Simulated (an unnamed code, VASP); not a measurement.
# TaTeS in VASP and in the unnamed code

```
CELL_PARAMETERS angstrom
3.48629 0.00000 0.00000
-1.74314 3.01922 0.00000
0.00000 0.00000 32.00000
ATOMIC_POSITIONS crystal
Ta 0.00000 0.00000 0.50558
S 0.33333 0.66667 0.54994
Te 0.33333 0.66667 0.44448
```

Alike in both runs: functional PBE; dispersion D3(BJ); k mesh 6 × 6 × 1; occupations gaussian, width 0.1 eV; no spin polarisation.

The unnamed code relaxed the structure, and its values are those at the end. VASP's run is a single point on that final structure, the one shown.

```csv
,VASP,unnamed code
version,VASP 6.6.1,unnamed code
potentials or method,"VASP PAW PBE potentials, release 64 (Ta_pv, S, Te)","scalar-relativistic, plane waves, PAW"
plane-wave cutoff (eV),400,420
valence electrons in the cell,23,35
```

```csv
,VASP,unnamed code,unnamed code less VASP
gap on the k mesh at the Fermi level (eV),none,none,-
rms of the force components (eV/Å),0.008,0.000,-0.0074
```

A gap of «none» marks a metal or a gap that the smearing closes. VASP's potentials hold 23 valence electrons a cell and the unnamed code's 35, so a difference there can come from the potentials and not from the codes.

Spin-orbit coupling is off throughout.
